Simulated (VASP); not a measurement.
Al18In: relaxation of the atoms with PBE

The system is Al18In, a slab with vacuum.

```
Al In
1.0
     5.72757    0.00000    0.00000
     4.29567    7.44032    0.00000
     0.00000    0.00000   15.67654
Al In
18 1
Direct
  0.16667 0.11111 0.06379
  0.66667 0.11111 0.06379
  0.16667 0.44444 0.06379
  0.66667 0.44444 0.06379
  0.16667 0.77778 0.06379
  0.66667 0.77778 0.06379
  0.83333 0.22222 0.21295
  0.33333 0.22222 0.21295
  0.83333 0.55556 0.21295
  0.33333 0.55556 0.21295
  0.83333 0.88889 0.21295
  0.33333 0.88889 0.21295
  0.00000 0.00000 0.36210
  0.50000 0.00000 0.36210
  0.00000 0.33333 0.36210
  0.50000 0.33333 0.36210
  0.00000 0.66667 0.36210
  0.50000 0.66667 0.36210
  0.00514 0.83465 0.50882
```

| Property | Result |
| --- | --- |
| Program | VASP 6.6.1 |
| Task | relaxation of the atoms |
| Functional | PBE |
| Potentials or basis | VASP PAW PBE potentials, release 64 (Al, In_d) |
| Cutoff | 520 eV |
| k mesh | 3 × 2 × 1 |
| Occupations | fermi-dirac, width 0.05 eV |
| Spin | no spin polarisation |
| Dipole correction | no |
| Atoms held fixed (from 0) | [0, 1, 2, 3, 4, 5] |
| Further INCAR settings | LREAL = Auto; ALGO = Normal; EDIFF = 1e-07; IBRION = 2; EDIFFG = -0.08; NSW = 45 |

* Energy gained by relaxing: 8.1 meV/atom
* Ionic steps: 10
* Band gap on the k mesh: zero (an odd number of electrons rules out a gap without spin polarisation)

The path:
| step | energy change (eV) | largest force on free atoms (eV/Å) | pressure (GPa) |
| --- | --- | --- | --- |
| 1 | 0.0000 | 0.8991 | -0.66 |
| 2 | -0.0819 | 0.4596 | -0.74 |
| 3 | -0.1173 | 0.2187 | -0.81 |
| 4 | -0.1173 | 0.2186 | -0.81 |
| 5 | -0.1248 | 0.1754 | -0.83 |
| 6 | -0.1344 | 0.1547 | -0.89 |
| 7 | -0.1411 | 0.1251 | -0.91 |
| 8 | -0.1512 | 0.0865 | -0.96 |
| 9 | -0.1515 | 0.0929 | -0.97 |
| 10 | -0.1546 | 0.0607 | -1.00 |

Final structure:
```yaml
crystal:
  lattice:
    - [5.72757, 0.00000, 0.00000]
    - [4.29567, 7.44032, 0.00000]
    - [0.00000, 0.00000, 15.67654]
  atoms:
    - { symbol: Al, position: [0.16667, 0.11111, 0.06379] }
    - { symbol: Al, position: [0.66667, 0.11111, 0.06379] }
    - { symbol: Al, position: [0.16667, 0.44444, 0.06379] }
    - { symbol: Al, position: [0.66667, 0.44444, 0.06379] }
    - { symbol: Al, position: [0.16667, 0.77778, 0.06379] }
    - { symbol: Al, position: [0.66667, 0.77778, 0.06379] }
    - { symbol: Al, position: [0.83359, 0.22345, 0.21354] }
    - { symbol: Al, position: [0.33782, 0.22064, 0.21590] }
    - { symbol: Al, position: [0.83408, 0.55383, 0.21438] }
    - { symbol: Al, position: [0.33314, 0.55596, 0.21318] }
    - { symbol: Al, position: [0.83355, 0.88915, 0.21373] }
    - { symbol: Al, position: [0.33805, 0.88708, 0.21529] }
    - { symbol: Al, position: [0.00642, 0.01216, 0.35937] }
    - { symbol: Al, position: [0.51109, 0.99950, 0.36983] }
    - { symbol: Al, position: [0.00164, 0.33244, 0.36553] }
    - { symbol: Al, position: [0.49821, 0.33490, 0.36757] }
    - { symbol: Al, position: [0.99568, 0.65466, 0.35967] }
    - { symbol: Al, position: [0.48784, 0.66657, 0.37101] }
    - { symbol: In, position: [0.00021, 0.83399, 0.51239] }
```

Levels at points of the mesh, in eV from the Fermi level:
| k point | band 29 | band 30 | band 31 | band 32 | band 33 | band 34 | band 35 | band 36 | band 37 | band 38 |
| --- | --- | --- | --- | --- | --- | --- | --- | --- | --- | --- |
| (0.00, 0.00, 0.00) | -0.75 | -0.42 | -0.35 | -0.29 | -0.14 | -0.03 | 0.09 | 0.21 | 0.82 | 0.95 |
| (0.00, 0.50, 0.00) | -1.44 | -1.29 | -0.54 | -0.37 | -0.14 | -0.12 | -0.12 | -0.08 | 0.80 | 1.08 |

It took 29 min on 1 thread of Oxide Virtual Turin-like Processor, with other jobs on the host, peak memory 0.79 GiB.

Caveat: the k points lie up to 0.42 Å⁻¹ apart, too coarse for converged energies and pressures of a metal; there is no dipole correction, which matters where the two faces differ; spin-orbit coupling is left out, which moves the levels of the heavy elements.
